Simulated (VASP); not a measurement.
Al5P2: single point with PBE

The system is Al5P2.

```
Al P
1.0
     3.76881    0.00000    0.00000
     0.00000    3.76881    0.00000
     0.00000    0.00000    9.87949
Al P
5 2
Direct
  0.00000 0.00000 0.00000
  0.50000 0.50000 0.71286
  0.50000 0.50000 0.28714
  0.50000 0.00000 0.51515
  0.00000 0.50000 0.48485
  0.50000 0.00000 0.14264
  0.00000 0.50000 0.85736
```

| Item | Value |
| --- | --- |
| Program | VASP 6.6.1 |
| Task | single point |
| Functional | PBE |
| Potentials or basis | VASP PAW PBE potentials, release 64 (Al, P) |
| Cutoff | 500 eV |
| k mesh | 8 × 8 × 4 |
| Occupations | gaussian, width 0.1 eV |
| Spin | no spin polarisation |

```
Pressure               : 2.2 GPa
Largest force          : 0.004 eV/Å
Band gap on the k mesh : zero (an odd number of electrons rules out a gap without spin polarisation)
```

Forces in eV/Å, atoms in the order of the input:
```
Al   0.000  0.000  0.000
Al   0.000  0.000  0.004
Al   0.000  0.000 -0.004
Al   0.000  0.000  0.003
Al   0.000  0.000 -0.003
P    0.000  0.000 -0.003
P    0.000  0.000  0.003
```

Levels at points of the mesh, in eV from the Fermi level:
```tsv
k point	band 10	band 11	band 12	band 13	band 14	band 15
(0.00, 0.00, 0.00)	-1.23	0.01	0.01	0.39	0.97	1.92
(0.50, 0.00, 0.00)	-1.51	-1.35	-1.34	1.64	2.97	2.99
(0.50, 0.50, 0.00)	-3.27	-3.27	-2.89	-0.68	-0.13	-0.13
(0.00, 0.00, 0.50)	-1.49	0.20	0.20	1.14	1.36	1.58
(0.50, 0.00, 0.50)	-1.34	-1.19	-0.45	1.60	1.66	2.04
(0.50, 0.50, 0.50)	-2.97	-2.97	-2.68	-1.27	-0.86	-0.86
```

Run time: 67 s on 1 thread of Intel(R) Xeon(R) Processor (Emerald Rapids), on a shared host, peak memory 0.28 GiB.
